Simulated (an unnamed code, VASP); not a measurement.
## PbO in VASP and in the unnamed code

POSCAR

```
PbO
1.0
    3.1793716484      0.0000000000      0.0000000000
    0.0000000000      3.1793716484      0.0000000000
    0.0000000000      0.0000000000      3.1793716484
Pb O
1 1
Direct
    0.0000000000      0.0000000000      0.0000000000
    0.5000000000      0.5000000000      0.5000000000
```

INCAR.step1

```
PREC = Accurate
ENCUT = 520
EDIFF = 1E-5
ISMEAR = 0
SIGMA = 0.01
LREAL = F
LASPH = T
NELM = 80
ALGO = Normal
ISIF = 2
LWAVE = T
LCHARG = F
NBANDS = 17
GGA = PE
```

File INCAR.step2:

```
PREC = Accurate
ENCUT = 520
EDIFF = 1E-6
ISMEAR = 0
SIGMA = 0.01
LREAL = F
LASPH = T
NELM = 80
ALGO = Normal
ISIF = 2
LWAVE = F
LCHARG = F
GGA = PE
LHFCALC = T
AEXX = 0.2
HFSCREEN = 0.1
PRECFOCK = Normal
NBANDS = 17
ISTART = 1
```

Contents of KPOINTS:

```
Automatic mesh
0
Gamma
  4 4 4
```

Input for the unnamed code:

```yaml
crystal:
  lattice:
    - [3.1793716484, 0.0, 0.0]
    - [0.0, 3.1793716484, 0.0]
    - [0.0, 0.0, 3.1793716484]
  atoms:
    - { symbol: Pb, position: [0.0, 0.0, 0.0] }
    - { symbol: O, position: [0.5, 0.5, 0.5] }
kpoints:
  mp_grid: { grid: [4, 4, 4] }
hamiltonian:
  xc: { exchange: pbe, correlation: pbe, exx: { coeff: 0.2, omega: 0.1 } }
scf:
  occupations: { method: fixed }
  n_extra_bands: 4
output:
  forces: true
  stress: true
  eigenvalues: true
```

Alike in both runs: task single point; functional PBE-based screened hybrid with a share of 0.2 of exact exchange and HFSCREEN = 0.1; k mesh 4 × 4 × 4; no spin polarisation.

|  | VASP | unnamed code |
| --- | --- | --- |
| version | VASP 6.6.1 | unnamed code |
| potentials or method | VASP PAW PBE potentials, release 64 (Pb_d, O) | plane waves |
| plane-wave cutoff (eV) | 520 | 420 |
| occupations | gaussian, width 0.01 eV | fixed |
| valence electrons in the cell | 20 | 20 |

|  | VASP | unnamed code | unnamed code less VASP |
| --- | --- | --- | --- |
| gap on the k mesh at the Fermi level (eV) | 0.66 | 0.56 | -0.097 |
| pressure (GPa) | -0.8 | -0.6 | +0.17 |

VASP's potentials were made for PBE, not for PBE-based screened hybrid. The unnamed code's warnings: stress exchange threshold loose, stress scf threshold loose.

The k mesh is coarse, so the values compare programs but aren't converged. Neither program's run includes spin-orbit coupling.

Time and hardware:

|  | VASP | unnamed code |
| --- | --- | --- |
| wall time | not given | 4.4 s |
| run on | 1 core | 4 threads |
| processor | Intel Xeon 6975P-C (Granite Rapids) | Arm Neoverse V1 |
| launch command | `mpirun -np 1 vasp_std > vasp.out` | `dft run input.yaml --threads 4 --pin off --max-ram 3686MiB --backend cpu --events-out ev --progress --plain --runs-dir out` |

Each time is that of a single run on a host shared with other jobs, which can slow it. A run may also have computed things that aren't shown. The unnamed code was a development build. These times show the scale of the cost.
